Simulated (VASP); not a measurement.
A run of VASP 6.6.1 is set up as follows.

INCAR

```
SYSTEM = HfH2
  PREC = Accurate
  ENCUT = 600
  EDIFF = 1E-7
  ISMEAR = 0
  SIGMA = 0.1
  LREAL = .False.
  LASPH = .True.
  NELM = 100
  ALGO = Normal
  ISIF = 3
  LWAVE = .False.
  LCHARG = .False.
  GGA = CA
  IBRION = 2
  NSW = 100
  EDIFFG = -0.005
```

KPOINTS

```
Automatic mesh
0
Gamma
  18 18 18
  0 0 0
```

File POSCAR:

```
HfH2
1.0
   -1.7173125398      1.7173125398      2.1052569936
    1.7173125398     -1.7173125398      2.1052569936
    1.7173125398      1.7173125398     -2.1052569936
Hf H
1 2
Direct
    0.0000000000      0.0000000000      0.0000000000
    0.7500000000      0.2500000000      0.5000000000
    0.2500000000      0.7500000000      0.5000000000
```

Potentials or basis: VASP PAW LDA potentials, release 64 (Hf_pv, H).

Launch:

```sh
$ cat potpaw_LDA.64/Hf_pv/POTCAR potpaw_LDA.64/H/POTCAR > POTCAR
$ mpirun -np 1 vasp_std > vasp.out
```

(1) What does it give for the space group after relaxing (to 0.1 Å)?

(2) Predict the relaxed volume.

(3) What does it give for the band gap on the k mesh?

Results:

(1) I4/mmm (No. 139).

(2) 8.29 Å³/atom.

(3) zero (bands 6 and 7 overlap by 1.04 eV).

Caveat: spin-orbit coupling is left out, which moves the levels of the heavy elements.

Timing: the LDA cell relaxation behind this (3 atoms in its input) took 3.1 min of wall time on one MPI rank of Intel Xeon 6975P-C (Granite Rapids). The host was shared with other jobs, which can slow a run.
